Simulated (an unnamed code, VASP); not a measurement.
One calculation of TiC, two programs

Contents of INCAR:

```
PREC     = Accurate       # precision mode
ENCUT    = 600            # plane-wave cutoff, eV
EDIFF    = 1E-7           # SCF threshold, eV
ISMEAR   = -1             # smearing method
SIGMA    = 0.1            # smearing width, eV
LREAL    = False          # projectors in reciprocal space
LASPH    = True           # aspherical terms in the spheres
NELM     = 120            # most SCF steps
ALGO     = Normal         # electronic algorithm
ISIF     = 3              # what is computed and relaxed
LWAVE    = False          # write WAVECAR
LCHARG   = False          # write CHGCAR
GGA      = PE             # functional
IBRION   = 2              # ionic algorithm
NSW      = 60             # ionic steps
EDIFFG   = -0.01          # ionic threshold
GGA_COMPAT= False        
NELMIN   = 4
```

File KPOINTS:

```
regular mesh
0
Gamma
  7 7 5
```

The input POSCAR:

```
TiC
1.0
    2.5385970000      0.0000000000      0.0000000000
    0.0000000000      2.5385970000      0.0000000000
    0.0000000000      0.0000000000      3.6317690000
Ti C
1 1
Direct
    0.0000000000      0.0000000000      0.0000000000
    0.5000000000      0.5000000000      0.5000000000
```

Input for the unnamed code:

```yaml
crystal:
  lattice:
    - [2.538597, 0.0, 0.0]
    - [0.0, 2.538597, 0.0]
    - [0.0, 0.0, 3.631769]
  atoms:
    - { symbol: Ti, position: [0.0, 0.0, 0.0] }
    - { symbol: C, position: [0.5, 0.5, 0.5] }
  symmetry: { tolerance: 0.0003 }
kpoints:
  mp_grid: { grid: [7, 7, 5], shift: [0, 0, 0] }
magnetization:
  spin_polarized: false
scf:
  occupations: { method: fermi_dirac }
hamiltonian:
  pseudopotentials: { kind: paw }
  xc: pbe
basis:
  ecutwfc: 420
output:
  forces: true
  stress: true
  eigenvalues: true
  write_density: true
  write_potential: true
  elf: true
  volumetric_format: npy
relax:
  max_steps: 40
  cell: {}
```

Alike in both runs: task relaxation of cell and atoms; functional PBE; k mesh 7 × 7 × 5; no spin polarisation.

|  | VASP | unnamed code |
| --- | --- | --- |
| version | VASP 6.6.1 | unnamed code |
| potentials or method | VASP PAW PBE potentials, release 64 (Ti_sv, C), cutoff 600 eV | PAW plane waves |
| occupations | fermi-dirac, width 0.1 eV | fermi-dirac |
| valence electrons in the cell | 16 | 16 |

VASP gave:

- gap on the k mesh at the Fermi level, each at its own relaxed structure (eV): none
- relaxed volume (Å³/atom): 9.93
- relaxed cell length with the largest relative difference (Å): 2.896

**Question.** Estimate the unnamed code's values.

**Answer.** gap on the k mesh at the Fermi level, each at its own relaxed structure (eV): none; relaxed volume (Å³/atom): 9.92; relaxed cell length with the largest relative difference (Å): 2.894.

A gap of «none» marks a metal or a gap that the smearing closes.

Noted on VASP's run: the volume moved by over 15 %.

Run times:

- unnamed code: 10 s of wall time on 1 thread of an Arm Neoverse V1, started by `dft run input.yaml --threads 1 --pin off --max-ram 2560MiB --backend cpu --events-out ev --progress --plain --runs-dir out`.

Each run was timed once on a host shared with other jobs, which can slow it. The unnamed code's time covers its whole relaxation, of 11 steps. The unnamed code was a development build. These times show the scale of the cost.
